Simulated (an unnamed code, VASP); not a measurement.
CsCl in VASP and in the unnamed code

The input POSCAR:

```
CsCl
1.0
    0.0000000000      3.7662089423      4.1279019872
    3.7662089423      0.0000000000      4.1279019872
    3.7662089423      3.7662089423      0.0000000000
Cs Cl
1 1
Direct
    0.0000000000      0.0000000000      0.0000000000
    0.2500000000      0.2500000000      0.2500000000
```

File INCAR.step1:

```
SYSTEM = CsCl
PREC = Accurate
ENCUT = 550
ISMEAR = 0
SIGMA = 0.01
LREAL = .False.
LASPH = .True.
NELM = 120
NBANDS = 15
GGA = PE
ALGO = Normal
EDIFF = 1E-5
LWAVE = .True.
LCHARG = .False.
GGA_COMPAT = .False.
```

INCAR.step2

```
SYSTEM = CsCl
PREC = Accurate
ENCUT = 550
EDIFF = 1E-6
ISMEAR = 0
SIGMA = 0.01
LREAL = .False.
LASPH = .True.
NELM = 120
ALGO = Normal
ISIF = 2
LWAVE = .False.
LCHARG = .False.
METAGGA = R2SCAN
LMIXTAU = .True.
NBANDS = 15
ISTART = 1
GGA_COMPAT = .False.
```

The input KPOINTS:

```
regular mesh
0
Gamma
  6 6 6
  0 0 0
```

Input for the unnamed code:

```yaml
crystal:
  lattice:
    - [0.0, 3.7662089423, 4.1279019872]
    - [3.7662089423, 0.0, 4.1279019872]
    - [3.7662089423, 3.7662089423, 0.0]
  atoms:
    - { symbol: Cs, position: [0.0, 0.0, 0.0] }
    - { symbol: Cl, position: [0.25, 0.25, 0.25] }
kpoints:
  mp_grid: { grid: [6, 6, 6] }
  band_path:
    path:
      - [0.0, 0.0, 0.0]
      - [-0.5, -0.5, 0.0]
      - [-0.375, -0.375, 0.25]
      - [-0.375, 0.0, 0.375]
      - [0.0, 0.0, 0.5]
      - [-0.5, -0.25, 0.25]
    npoints: 1
hamiltonian:
  xc: r2scan
scf:
  occupations: { method: fixed }
  n_extra_bands: 4
output:
  forces: true
  stress: true
  eigenvalues: true
  write_density: true
  write_potential: true
  elf: true
  volumetric_format: npy
```

Change from the starting cell: epitaxial_xy strain -3.6%.

Alike in both runs: task single point; functional r2SCAN; k mesh 6 × 6 × 6; no spin polarisation.

|  | VASP | unnamed code |
| --- | --- | --- |
| version | VASP 6.6.1 | unnamed code |
| potentials or method | VASP PAW PBE potentials, release 64 (Cs_sv, Cl) | plane waves, PAW |
| plane-wave cutoff (eV) | 550 | 500 |
| occupations | gaussian, width 0.01 eV | fixed |
| valence electrons in the cell | 16 | 16 |

|  | VASP | unnamed code | unnamed code less VASP |
| --- | --- | --- | --- |
| gap on the k mesh at the Fermi level (eV) | 4.93 | 4.93 | +0.006 |
| pressure (GPa) | 0.1 | 0.1 | -0.02 |

VASP's potentials were made for PBE, not for r2SCAN. The unnamed code's warnings: xc potential rough in thin density.

Spin-orbit coupling is off throughout.

Time and hardware:

- unnamed code: 9.4 s of wall time on 4 threads (processor not recorded), started by `dft run input.yaml --threads 4 --pin off --max-ram 3686MiB --backend cpu --events-out ev --progress --plain --runs-dir out`.

Each time is that of a single run on a host shared with other jobs, which can slow it. A time includes anything else that the run computed. The unnamed code was a development build.
